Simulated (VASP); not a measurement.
# Se (P6/mmm) in VASP: a series of runs

Runs on Se. Level: PBE. Tasks: single point, relaxation of shape and atoms at fixed volume.

All numbers are computed with VASP 6.6.1; they aren't measurements. Logs are shortened: lines on timing, memory, paths and dates and some standing lists are left out, and cuts for length are marked.

**1. The cell of the first run**

The structure is hexagonal, space group P6/mmm (No. 191). The conventional cell has a = 2.633 Å, b = 2.633 Å, c = 2.409 Å, α = 90.00°, β = 90.00°, γ = 120.00°. Se (site symmetry 6/mmm) has 8 Se at 2.41 to 2.63 Å within 3.2 Å.

This isn't the form of Se at room conditions, which is trigonal, of chains.

**2. Single point, PBE (14.46 Å³/atom)**

File INCAR:

```
ALGO     = Normal         # electronic algorithm
EDIFF    = 1E-6           # SCF threshold, eV
ENCUT    = 500            # plane-wave cutoff, eV
GGA      = PE             # functional
GGA_COMPAT= False        
ISIF     = 2              # what is computed and relaxed
ISMEAR   = -1             # smearing method
LASPH    = True           # aspherical terms in the spheres
LCHARG   = False          # write CHGCAR
LREAL    = False          # projectors in reciprocal space
LWAVE    = False          # write WAVECAR
NBANDS   = 9              # bands
NELM     = 120            # most SCF steps
PREC     = Accurate       # precision mode
SIGMA    = 0.1            # smearing width, eV
```

File KPOINTS:

```
k-points
0
Gamma
  16 16 15
```

File POSCAR:

```
Se
1.0
    2.6332847195      0.0000000000      0.0000000000
   -1.3166423597      2.2804914625      0.0000000000
    0.0000000000      0.0000000000      2.4086941848
Se
1
Direct
    0.0000000000      0.0000000000      0.0000000000
```

Potentials or basis: VASP PAW PBE potentials, release 64 (Se).

On the command line:

```
$ cat potpaw_PBE.64/Se/POTCAR > POTCAR
$ mpirun -np 1 vasp_std > vasp.out
```

OUTCAR:

```text
EDIFF = 1E-6
   ENCUT = 500
   GGA = PE
   ISIF = 2
   ISMEAR = -1
   LASPH = True
   LREAL = False
   NELM = 120
   PREC = Accurate

 ion  position               nearest neighbor table
   1  0.000  0.000  0.000-

  LATTYP: Found a hexagonal cell.
 ALAT       =     2.6332847195
 C/A-ratio  =     0.9147108807

  Lattice vectors:

 A1 = (   2.6332847195,   0.0000000000,   0.0000000000)
 A2 = (  -1.3166423597,   2.2804914625,   0.0000000000)
 A3 = (   0.0000000000,   0.0000000000,   2.4086941848)

Analysis of symmetry for initial positions (statically):
=====================================================================
 Subroutine PRICEL returns:
 Original cell was already a primitive cell.

 Routine SETGRP: Setting up the symmetry group for a
 hexagonal supercell.

 Subroutine GETGRP returns: Found 24 space group operations
 (whereof 24 operations were pure point group operations)
 out of a pool of 24 trial point group operations.

The static configuration has the point symmetry D_6h.

Analysis of symmetry for dynamics (positions and initial velocities):
=====================================================================
 Subroutine PRICEL returns:
 Original cell was already a primitive cell.

 Routine SETGRP: Setting up the symmetry group for a
 hexagonal supercell.

 Subroutine GETGRP returns: Found 24 space group operations
 (whereof 24 operations were pure point group operations)
 out of a pool of 24 trial point group operations.

The dynamic configuration has the point symmetry D_6h.

 Subroutine INISYM returns: Found 24 space group operations
 (whereof 24 operations are pure point group operations),
 and found     1 'primitive' translations

----------------------------------------------------------------------------------------

                                     Primitive cell

  volume of cell :      14.4647

  direct lattice vectors                    reciprocal lattice vectors
     2.633284720  0.000000000  0.000000000     0.379753846  0.219250985  0.000000000
    -1.316642360  2.280491463  0.000000000     0.000000000  0.438501970  0.000000000
     0.000000000  0.000000000  2.408694185     0.000000000  0.000000000  0.415162708

  length of vectors
     2.633284720  2.633284719  2.408694185     0.438501970  0.438501970  0.415162708

  position of ions in fractional coordinates (direct lattice)
     0.000000000  0.000000000  0.000000000

  ion indices of the primitive-cell ions
   primitive index   ion index
                 1           1

----------------------------------------------------------------------------------------

 KPOINTS: k-points

Automatic generation of k-mesh.
 Grid dimensions read from file:
 generate k-points for:   16   16   15

 Generating k-lattice:

  Cartesian coordinates                     Fractional coordinates (reciprocal lattice)
     0.023734615  0.013703187  0.000000000     0.062500000 -0.000000000  0.000000000
     0.000000000  0.027406373  0.000000000     0.000000000  0.062500000  0.000000000
     0.000000000  0.000000000  0.027677514     0.000000000  0.000000000  0.066666667

  Length of vectors
     0.027406373  0.027406373  0.027677514

  Shift w.r.t. Gamma in fractional coordinates (k-lattice)
     0.000000000  0.000000000  0.000000000

 Subroutine IBZKPT returns following result:
 ===========================================

 Found    240 irreducible k-points:

 Following reciprocal coordinates:
            Coordinates               Weight
  0.000000  0.000000  0.000000      1.000000
  0.062500 -0.000000  0.000000      6.000000
  0.125000 -0.000000  0.000000      6.000000
  0.187500 -0.000000  0.000000      6.000000
  0.250000 -0.000000  0.000000      6.000000
  0.312500 -0.000000  0.000000      6.000000
[... 16 lines left out ...]
  0.187500  0.187500  0.000000      6.000000
  0.250000  0.187500  0.000000     12.000000
 [... further k-points ...]
   k-points           NKPTS =    240   k-points in BZ     NKDIM =    240   number of bands    NBANDS=      9
   number of dos      NEDOS =    301   number of ions     NIONS =      1
   total plane-waves  NPLWV =   7200
   dimension x,y,z NGX =    20 NGY =   20 NGZ =   18
   dimension x,y,z NGXF=    40 NGYF=   40 NGZF=   36
   ions per type =               1
   NGX,Y,Z   is equivalent  to a cutoff of  12.63, 12.63, 12.42 a.u.
   NGXF,Y,Z  is equivalent  to a cutoff of  25.25, 25.25, 24.85 a.u.
 SYSTEM =  unknown system
   PREC   = accura    normal or accurate (medium, high low for compatibility)
   ISTART =      0    job   : 0-new  1-cont  2-samecut
   ICHARG =      2    charge: 1-file 2-atom 10-const
   ISPIN  =      1    spin polarized calculation?
   LNONCOLLINEAR =      F non collinear calculations
   LSORBIT =      F    spin-orbit coupling
   LASPH  =      T    aspherical Exc in radial PAW
   ENCUT  =  500.0 eV  36.75 Ry    6.06 a.u.   4.80  4.80  4.39*2*pi/ulx,y,z
   NELM   =    120;   NELMIN=  2; NELMDL= -5     # of ELM steps
   EDIFF  = 0.1E-05   stopping-criterion for ELM
   LREAL  =      F    real-space projection
   EDIFFG = 0.1E-04   stopping-criterion for IOM
   NSW    =      0    number of steps for IOM
   IBRION =     -1    ionic relax: 0-MD 1-quasi-New 2-CG
   NFREE  =      0    steps in history (QN), initial steepest desc. (CG)
   ISIF   =      2    stress and relaxation
   ISYM   =      2    0-nonsym 1-usesym 2-fastsym
   POTIM  = 0.5000    time-step for ionic-motion
   TEBEG  =    0.0;   TEEND  =   0.0 temperature during run
   PSTRESS=    0.0 pullay stress
   NELECT =       6.0000    total number of electrons
   NUPDOWN=      -1.0000    fix difference up-down
   EMIN   =  10.00;   EMAX   =-10.00  energy-range for DOS
   EFERMI =   0.00;   METHOD = LEGACY
   ISMEAR =    -1;   SIGMA  =   0.10  broadening in eV -4-tet -1-fermi 0-gaus
   EFERMI_NEDOS =   21; number of points for ismear=-14 and -15
   IALGO  =     38    algorithm
   IMIX   =      4    mixing-type and parameters
     AMIX     =   0.40;   BMIX     =  1.00
     AMIX_MAG =   1.60;   BMIX_MAG =  1.00
  volume/ion in A,a.u.               =      14.46        97.61
  Fermi-wavevector in a.u.,A,eV,Ry     =   1.220926  2.307215 20.281658  1.490660
  Thomas-Fermi vector in A             =   2.356126
   LORBIT       =      0    0 simple, 1 ext, 2 COOP (PROOUT), +10 PAW based schemes
   GGA     = PE    functional components
   LHFCALC =     F    Hartree Fock is set to
   AEXX    =    0.0000 exact exchange contribution
   IVDW    =     0    specifies the selected vdW correction
   LEPSILON=     F    determine dielectric tensor
   LRPA    =     F    only Hartree local field effects (RPA)
 non-spin polarized calculation
  energy-cutoff  :      500.00
  volume of cell :       14.46
 maximum number of plane-waves:       383
 NGX is ok and might be reduce to    20

 number of electron       6.0000000 magnetization

 Free energy of the ion-electron system (eV)
  ---------------------------------------------------
  ext. energy  EPLUGINS =         0.00000000
  ---------------------------------------------------
  free energy    TOTEN  =        -1.96182594 eV

  energy without entropy =       -1.94780873  energy(sigma->0) =       -1.95481733

 E-fermi :  10.8750     XC(G=0): -12.1186

 val. band max:       10.8175290605   @ k =   0.2500   0.1875   0.2000
 cond. band min:      10.8771666478   @ k =   0.1875   0.1875   0.4000
 fundamental gap:      0.0596375872
 Fermi energy:        10.8750420081

 k-point     1 :       0.0000    0.0000    0.0000
  band No.  band energies     occupation
      1      -9.7649      2.00000
      2      14.0905      0.00000
      3      14.3465      0.00000
      4      14.3465      0.00000
      5      18.4631      0.00000
      6      22.7983      0.00000
      7      22.7983      0.00000
      8      23.8427      0.00000
      9      26.1611      0.00000

 k-point     2 :       0.0625   -0.0000    0.0000
  band No.  band energies     occupation
      1      -9.6600      2.00000
      2      13.3479      0.00000
      3      14.0709      0.00000
      4      14.1832      0.00000
      5      18.8602      0.00000
      6      21.9273      0.00000
      7      23.2763      0.00000
      8      24.3523      0.00000
      9      27.6042      0.00000

 k-point     3 :       0.1250   -0.0000    0.0000
  band No.  band energies     occupation
      1      -9.3464      2.00000
      2      11.2595      0.04191
      3      13.3983      0.00000
      4      14.4577      0.00000
      5      19.1701      0.00000
      6      20.9368      0.00000
      7      24.5558      0.00000
      8      25.7325      0.00000
      9      30.4153      0.00000

 k-point     4 :       0.1875   -0.0000    0.0000
  band No.  band energies     occupation
      1      -8.8284      2.00000
      2       8.8835      2.00000
      3      12.5874      0.00000
      4      14.9010      0.00000
      5      18.5532      0.00000
      6      21.0415      0.00000
      7      26.3778      0.00000
      8      27.5603      0.00000
      9      33.7572      0.00000
[... 205 lines left out ...]
 k-point    22 :       0.4375    0.1250    0.0000
  band No.  band energies     occupation
      1      -4.5642      2.00000
      2       0.3529      2.00000
      3       7.5837      2.00000
      4      17.7940      0.00000
      5      19.2373      0.00000
      6      25.7332      0.00000
      7      27.1781      0.00000
      8      28.0326      0.00000
      9      33.5867      0.00000

 k-point    23 :       0.1875    0.1875    0.0000
  band No.  band energies     occupation
      1      -7.0316      2.00000
      2       4.9951      2.00000
      3       7.9659      2.00000
      4      16.3282      0.00000
      5      21.9725      0.00000
      6      22.2279      0.00000
      7      25.7092      0.00000
      8      30.4428      0.00000
      9      33.1078      0.00000

 k-point    24 :       0.2500    0.1875    0.0000
  band No.  band energies     occupation
      1      -6.1099      2.00000
      2       3.4572      2.00000
      3       6.7775      2.00000
      4      16.9717      0.00000
      5      22.0810      0.00000
      6      23.5449      0.00000
      7      27.0091      0.00000
      8      29.2506      0.00000
      9      32.3677      0.00000

 [... further k-points ...]
[... 5 lines left out ...]
  --------------------------------------------------------------------------------------
  -------------------------------------------------------------------------------------
  Total        6.4535654      6.4535654      6.4840590      0.0000000     -0.0000000      0.0000000
  in kB      714.8293269    714.8293269    718.2069518      0.0000000     -0.0000000      0.0000000
  external PRESSURE =     715.9552019 kB  Pullay stress =       0.0000000 kB

 VOLUME and BASIS-vectors are now :
 -----------------------------------------------------------------------------
  energy-cutoff  :      500.00
  volume of cell :       14.46
      direct lattice vectors                 reciprocal lattice vectors
     2.633284720  0.000000000  0.000000000     0.379753846  0.219250985  0.000000000
    -1.316642360  2.280491463  0.000000000     0.000000000  0.438501970  0.000000000
     0.000000000  0.000000000  2.408694185     0.000000000  0.000000000  0.415162708

 POSITION                                       TOTAL-FORCE (eV/Angst)
 -----------------------------------------------------------------------------------
      0.00000      0.00000      0.00000        -0.000000      0.000000      0.000000
 -----------------------------------------------------------------------------------
    total drift:                               -0.000000     -0.000000      0.000000

  FREE ENERGIE OF THE ION-ELECTRON SYSTEM (eV)
  ---------------------------------------------------
  free  energy   TOTEN  =        -1.9618259366 eV

  energy  without entropy=       -1.9478087298  energy(sigma->0) =       -1.95481733
```

Run time: 29 s. Hardware: 1 thread of Intel Xeon 8481C, shared host; peak memory 0.14 GiB.

What came out:

```yaml
Free_energy: -1.9618 eV
Pressure: 71.6 GPa
Band_gap_on_the_k_mesh: zero (bands 3 and 4 overlap by 11.42 eV)
```

Levels at points of the mesh, in eV from the Fermi level:
```tsv
k point	band 1	band 2	band 3	band 4	band 5	band 6	band 7	band 8
(0.00, 0.00, 0.00)	-20.64	3.22	3.47	3.47	7.59	11.92	11.92	12.97
(0.50, 0.00, 0.00)	-15.67	-10.86	-0.62	5.10	6.76	14.66	16.00	16.84
```

Caveat: the cell stands under pressure.

[end of part 1 of 2]

The gap in the log of VASP goes by the Fermi energy; the results here count the filled bands.